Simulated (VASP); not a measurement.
# ReS3 (Im-3m) in VASP: single point with PBE

Aim: the single point of ReS3 with PBE.

Program: VASP 6.6.1. These are calculated values, not measurements. Logs are shortened: lines on timing, memory, paths and dates and some standing lists are left out, and cuts for length are marked.

### 1 The cell of the first run

It takes space group Im-3m (No. 229, cubic). The conventional cell has a = 4.923 Å, b = 4.923 Å, c = 4.923 Å, α = 90.00°, β = 90.00°, γ = 90.00°. Within 3.2 Å of Re (site symmetry m-3m) lie 6 S at 2.46 Å. Within 3.2 Å of S (site symmetry 4/mmm) lie 2 Re at 2.46 Å and 4 S at 2.46 Å.

### 2 Single point, PBE

INCAR reads:

```
ALGO = Normal
EDIFF = 1E-6
ENCUT = 600
GGA = PE
GGA_COMPAT = F
ISIF = 2
ISMEAR = 1
LASPH = T
LCHARG = F
LREAL = F
LWAVE = F
NBANDS = 20
NELM = 120
PREC = Accurate
SIGMA = 0.1
```

KPOINTS reads:

```
k-points
0
Gamma
  14 14 14
```

POSCAR reads:

```
ReS3
1.0
   -2.4612976612      2.4612976612      2.4612976612
    2.4612976612     -2.4612976612      2.4612976612
    2.4612976612      2.4612976612     -2.4612976612
Re S
1 3
Direct
    0.0000000000      0.0000000000      0.0000000000
    0.0000000000      0.5000000000      0.5000000000
    0.5000000000      0.0000000000      0.5000000000
    0.5000000000      0.5000000000      0.0000000000
```

Potentials or basis: VASP PAW PBE potentials, release 64 (Re, S).

Launch:

```bash
cat potpaw_PBE.64/Re/POTCAR potpaw_PBE.64/S/POTCAR > POTCAR
mpirun -np 1 vasp_std > vasp.out
```

OUTCAR:

```text
EDIFF = 1E-6
   ENCUT = 600
   GGA = PE
   ISIF = 2
   ISMEAR = 1
   LASPH = T
   LREAL = F
   NELM = 120
   PREC = Accurate

 ion  position               nearest neighbor table
   1  0.000  0.000  0.000-   2 2.46   3 2.46   4 2.46   2 2.46   3 2.46   4 2.46
   2  0.000  0.500  0.500-   1 2.46   3 2.46   4 2.46   1 2.46   4 2.46   3 2.46
   3  0.500  0.000  0.500-   1 2.46   2 2.46   4 2.46   4 2.46   1 2.46   2 2.46
   4  0.500  0.500  0.000-   1 2.46   2 2.46   3 2.46   3 2.46   2 2.46   1 2.46

  LATTYP: Found a body centered cubic cell.
 ALAT       =     4.9225953224

  Lattice vectors:

 A1 = (  -2.4612976612,   2.4612976612,   2.4612976612)
 A2 = (   2.4612976612,  -2.4612976612,   2.4612976612)
 A3 = (   2.4612976612,   2.4612976612,  -2.4612976612)

Analysis of symmetry for initial positions (statically):
=====================================================================
 Subroutine PRICEL returns:
 Original cell was already a primitive cell.

 Routine SETGRP: Setting up the symmetry group for a
 body centered cubic supercell.

 Subroutine GETGRP returns: Found 48 space group operations
 (whereof 48 operations were pure point group operations)
 out of a pool of 48 trial point group operations.

The static configuration has the point symmetry O_h .

Analysis of symmetry for dynamics (positions and initial velocities):
=====================================================================
 Subroutine PRICEL returns:
 Original cell was already a primitive cell.

 Routine SETGRP: Setting up the symmetry group for a
 body centered cubic supercell.

 Subroutine GETGRP returns: Found 48 space group operations
 (whereof 48 operations were pure point group operations)
 out of a pool of 48 trial point group operations.

The dynamic configuration has the point symmetry O_h .

 Subroutine INISYM returns: Found 48 space group operations
 (whereof 48 operations are pure point group operations),
 and found     1 'primitive' translations

----------------------------------------------------------------------------------------

                                     Primitive cell

  volume of cell :      59.6420

  direct lattice vectors                    reciprocal lattice vectors
    -2.461297661  2.461297661  2.461297661     0.000000000  0.203144873  0.203144873
     2.461297661 -2.461297661  2.461297661     0.203144873  0.000000000  0.203144873
     2.461297661  2.461297661 -2.461297661     0.203144873  0.203144873  0.000000000

  length of vectors
     4.263092602  4.263092602  4.263092602     0.287290234  0.287290234  0.287290234

  position of ions in fractional coordinates (direct lattice)
     0.000000000  0.000000000  0.000000000
     0.000000000  0.500000000  0.500000000
     0.500000000  0.000000000  0.500000000
     0.500000000  0.500000000  0.000000000

  ion indices of the primitive-cell ions
   primitive index   ion index
                 1           1
                 2           2
                 3           3
                 4           4

----------------------------------------------------------------------------------------

 KPOINTS: k-points

Automatic generation of k-mesh.
 Grid dimensions read from file:
 generate k-points for:   14   14   14

 Generating k-lattice:

  Cartesian coordinates                     Fractional coordinates (reciprocal lattice)
     0.000000000  0.014510348  0.014510348     0.071428571  0.000000000  0.000000000
     0.014510348  0.000000000  0.014510348     0.000000000  0.071428571  0.000000000
     0.014510348  0.014510348  0.000000000     0.000000000  0.000000000  0.071428571

  Length of vectors
     0.020520731  0.020520731  0.020520731

  Shift w.r.t. Gamma in fractional coordinates (k-lattice)
     0.000000000  0.000000000  0.000000000

 Subroutine IBZKPT returns following result:
 ===========================================

 Found    104 irreducible k-points:

 Following reciprocal coordinates:
            Coordinates               Weight
  0.000000  0.000000  0.000000      1.000000
  0.071429  0.000000  0.000000     12.000000
  0.142857  0.000000  0.000000     12.000000
  0.214286  0.000000  0.000000     12.000000
  0.285714  0.000000  0.000000     12.000000
  0.357143  0.000000  0.000000     12.000000
[... 16 lines left out ...]
  0.285714  0.285714  0.000000     24.000000
  0.357143  0.285714  0.000000     24.000000
 [... further k-points ...]
   k-points           NKPTS =    104   k-points in BZ     NKDIM =    104   number of bands    NBANDS=     20
   number of dos      NEDOS =    301   number of ions     NIONS =      4
   total plane-waves  NPLWV =  46656
   dimension x,y,z NGX =    36 NGY =   36 NGZ =   36
   dimension x,y,z NGXF=    72 NGYF=   72 NGZF=   72
   ions per type =               1   3
   NGX,Y,Z   is equivalent  to a cutoff of  14.04, 14.04, 14.04 a.u.
   NGXF,Y,Z  is equivalent  to a cutoff of  28.08, 28.08, 28.08 a.u.
 SYSTEM =  unknown system
   PREC   = accura    normal or accurate (medium, high low for compatibility)
   ISTART =      0    job   : 0-new  1-cont  2-samecut
   ICHARG =      2    charge: 1-file 2-atom 10-const
   ISPIN  =      1    spin polarized calculation?
   LNONCOLLINEAR =      F non collinear calculations
   LSORBIT =      F    spin-orbit coupling
   LASPH  =      T    aspherical Exc in radial PAW
   ENCUT  =  600.0 eV  44.10 Ry    6.64 a.u.   8.51  8.51  8.51*2*pi/ulx,y,z
   NELM   =    120;   NELMIN=  2; NELMDL= -5     # of ELM steps
   EDIFF  = 0.1E-05   stopping-criterion for ELM
   LREAL  =      F    real-space projection
   EDIFFG = 0.1E-04   stopping-criterion for IOM
   NSW    =      0    number of steps for IOM
   IBRION =     -1    ionic relax: 0-MD 1-quasi-New 2-CG
   NFREE  =      0    steps in history (QN), initial steepest desc. (CG)
   ISIF   =      2    stress and relaxation
   ISYM   =      2    0-nonsym 1-usesym 2-fastsym
   POTIM  = 0.5000    time-step for ionic-motion
   TEBEG  =    0.0;   TEEND  =   0.0 temperature during run
   PSTRESS=    0.0 pullay stress
   NELECT =      25.0000    total number of electrons
   NUPDOWN=      -1.0000    fix difference up-down
   EMIN   =  10.00;   EMAX   =-10.00  energy-range for DOS
   EFERMI =   0.00;   METHOD = LEGACY
   ISMEAR =     1;   SIGMA  =   0.10  broadening in eV -4-tet -1-fermi 0-gaus
   EFERMI_NEDOS =   21; number of points for ismear=-14 and -15
   IALGO  =     38    algorithm
   IMIX   =      4    mixing-type and parameters
     AMIX     =   0.40;   BMIX     =  1.00
     AMIX_MAG =   1.60;   BMIX_MAG =  1.00
  volume/ion in A,a.u.               =      14.91       100.62
  Fermi-wavevector in a.u.,A,eV,Ry     =   1.225192  2.315277 20.423632  1.501095
  Thomas-Fermi vector in A             =   2.360239
   LORBIT       =      0    0 simple, 1 ext, 2 COOP (PROOUT), +10 PAW based schemes
   GGA     = PE    functional components
   LHFCALC =     F    Hartree Fock is set to
   AEXX    =    0.0000 exact exchange contribution
   IVDW    =     0    specifies the selected vdW correction
   LEPSILON=     F    determine dielectric tensor
   LRPA    =     F    only Hartree local field effects (RPA)
 non-spin polarized calculation
 Methfessel and Paxton  Order N= 1 SIGMA  =   0.10
  energy-cutoff  :      600.00
  volume of cell :       59.64
 maximum number of plane-waves:      2006
 NGX is ok and might be reduce to    36

 number of electron      24.9999998 magnetization

 Free energy of the ion-electron system (eV)
  ---------------------------------------------------
  ext. energy  EPLUGINS =         0.00000000
  ---------------------------------------------------
  free energy    TOTEN  =       -22.38983630 eV

  energy without entropy =      -22.39001484  energy(sigma->0) =      -22.38989581

 E-fermi :   8.7787     XC(G=0): -11.8612

 val. band max:        8.7711159879   @ k =  -0.4286   0.4286   0.2857
 cond. band min:       8.7931717246   @ k =  -0.4286  -0.4286   0.0714
 fundamental gap:      0.0220557367
 Fermi energy:         8.7787203959

 k-point     1 :       0.0000    0.0000    0.0000
  band No.  band energies     occupation
      1      -8.9514      2.00000
      2      -3.3475      2.00000
      3      -3.3475      2.00000
      4       1.9015      2.00000
      5       1.9015      2.00000
      6       1.9015      2.00000
[... 12 lines left out ...]
     19      15.7598      0.00000
     20      15.7598      0.00000

 k-point     2 :       0.0714    0.0000    0.0000
  band No.  band energies     occupation
      1      -8.9001      2.00000
      2      -3.4691      2.00000
      3      -3.3650      2.00000
      4       1.8346      2.00000
      5       1.9953      2.00000
      6       2.0075      2.00000
[... 12 lines left out ...]
     19      15.7691      0.00000
     20      15.7753      0.00000

 k-point     3 :       0.1429    0.0000    0.0000
  band No.  band energies     occupation
      1      -8.7476      2.00000
      2      -3.8008      2.00000
      3      -3.4110      2.00000
      4       1.6630      2.00000
      5       2.2390      2.00000
      6       2.3159      2.00000
[... 12 lines left out ...]
     19      15.7597      0.00000
     20      15.8180      0.00000

 k-point     4 :       0.2143    0.0000    0.0000
  band No.  band energies     occupation
      1      -8.4992      2.00000
      2      -4.2721      2.00000
      3      -3.4711      2.00000
      4       1.4464      2.00000
      5       2.4722      2.00000
      6       2.7957      2.00000
[... 12 lines left out ...]
     19      15.6437      0.00000
     20      15.8845      0.00000

 k-point     5 :       0.2857    0.0000    0.0000
  band No.  band energies     occupation
      1      -8.1642      2.00000
      2      -4.8178      2.00000
      3      -3.5300      2.00000
      4       1.2370      2.00000
      5       2.2610      2.00000
      6       3.2225      2.00000
[... 12 lines left out ...]
     19      15.3774      0.00000
     20      15.9661      0.00000

 k-point     6 :       0.3571    0.0000    0.0000
  band No.  band energies     occupation
      1      -7.7594      2.00000
      2      -5.3876      2.00000
      3      -3.5770      2.00000
      4       1.0689      2.00000
      5       1.8467      2.00000
      6       2.9824      2.00000
[... 12 lines left out ...]
     19      14.9685      0.00000
     20      16.0731      0.00000

 k-point     7 :       0.4286    0.0000    0.0000
  band No.  band energies     occupation
      1      -7.3245      2.00000
      2      -5.9257      2.00000
      3      -3.6065      2.00000
      4       0.9615      2.00000
      5       1.5548      2.00000
      6       2.7754      2.00000
[... 12 lines left out ...]
     19      14.6059      0.00000
     20      16.1761      0.00000
[... 277 lines left out ...]
 k-point    20 :       0.2143    0.2143    0.0000
  band No.  band energies     occupation
      1      -7.6709      2.00000
      2      -5.2943      2.00000
      3      -3.9448      2.00000
      4       1.8488      2.00000
      5       1.9676      2.00000
      6       2.3296      2.00000
[... 12 lines left out ...]
     19      15.8546      0.00000
     20      16.0268      0.00000

 k-point    21 :       0.2857    0.2143   -0.0000
  band No.  band energies     occupation
      1      -7.2659      2.00000
      2      -5.7126      2.00000
      3      -4.1211      2.00000
      4       1.6466      2.00000
      5       1.9281      2.00000
      6       2.5138      2.00000
[... 12 lines left out ...]
     19      15.7326      0.00000
     20      16.1365      0.00000

 k-point    22 :       0.3571    0.2143    0.0000
  band No.  band energies     occupation
      1      -6.8792      2.00000
      2      -6.1053      2.00000
      3      -4.2181      2.00000
      4       1.5281      2.00000
      5       1.8825      2.00000
      6       2.5409      2.00000
[... 12 lines left out ...]
     19      15.7601      0.00000
     20      15.9463      0.00000

 k-point    23 :       0.2857    0.2857    0.0000
  band No.  band energies     occupation
      1      -6.8754      2.00000
      2      -6.0332      2.00000
      3      -4.3401      2.00000
      4       1.5574      2.00000
      5       2.1759      2.00000
      6       2.4477      2.00000
[... 12 lines left out ...]
     19      15.8315      0.00000
     20      16.2076      0.00000

 k-point    24 :       0.3571    0.2857    0.0000
  band No.  band energies     occupation
      1      -6.5927      2.00000
      2      -6.2859      2.00000
      3      -4.4237      2.00000
      4       1.5301      2.00000
      5       2.2261      2.00000
      6       2.4238      2.00000
[... 12 lines left out ...]
     19      16.1575      0.00000
     20      16.1977      0.00000

 [... further k-points ...]

------------------------ aborting loop because EDIFF is reached ----------------------------------------

  FORCE on cell =-STRESS in cart. coord.  units (eV):
  Direction    XX          YY          ZZ          XY          YZ          ZX
  --------------------------------------------------------------------------------------
  -------------------------------------------------------------------------------------
  Total        0.1152120      0.1152120      0.1152120      0.0000000      0.0000000     -0.0000000
  in kB        3.0949658      3.0949658      3.0949658      0.0000000      0.0000000     -0.0000000
  external PRESSURE =       3.0949658 kB  Pullay stress =       0.0000000 kB

 VOLUME and BASIS-vectors are now :
 -----------------------------------------------------------------------------
  energy-cutoff  :      600.00
  volume of cell :       59.64
      direct lattice vectors                 reciprocal lattice vectors
    -2.461297661  2.461297661  2.461297661     0.000000000  0.203144873  0.203144873
     2.461297661 -2.461297661  2.461297661     0.203144873  0.000000000  0.203144873
     2.461297661  2.461297661 -2.461297661     0.203144873  0.203144873  0.000000000

 POSITION                                       TOTAL-FORCE (eV/Angst)
 -----------------------------------------------------------------------------------
      0.00000      0.00000      0.00000        -0.000000      0.000000     -0.000000
      2.46130      0.00000      0.00000        -0.000000      0.000000     -0.000000
      0.00000      2.46130      0.00000         0.000000     -0.000000      0.000000
      0.00000      0.00000      2.46130        -0.000000     -0.000000     -0.000000
 -----------------------------------------------------------------------------------
    total drift:                                0.000000      0.000000     -0.000000

  FREE ENERGIE OF THE ION-ELECTRON SYSTEM (eV)
  ---------------------------------------------------
  free  energy   TOTEN  =       -22.3898363007 eV

  energy  without entropy=      -22.3900148352  energy(sigma->0) =      -22.38989581
```

It took 2.5 min on 1 thread of Intel Xeon (Emerald Rapids), shared host; peak memory 0.3 GiB.

Results:

- Free energy: -22.3898 eV
- Pressure: 0.3 GPa
- Band gap on the k mesh: zero (an odd number of electrons rules out a gap without spin polarisation)

Levels at points of the mesh, in eV from the Fermi level:
| k point | band 11 | band 12 | band 13 | band 14 | band 15 | band 16 |
| --- | --- | --- | --- | --- | --- | --- |
| (0.00, 0.00, 0.00) | -2.62 | -2.62 | -0.20 | -0.20 | 1.55 | 3.30 |
| (0.50, 0.00, 0.00) | -2.59 | -0.85 | -0.06 | 0.31 | 2.09 | 3.56 |
| (0.50, 0.50, 0.50) | -1.14 | -1.14 | -0.02 | -0.02 | 2.82 | 3.63 |

Caveat: spin-orbit coupling is left out, which moves the levels of the heavy elements; an odd number of electrons without spin polarisation forces a metal; a magnetic or distorted state may lie lower.

The gap in the log of VASP goes by the Fermi energy; the results here count the filled bands.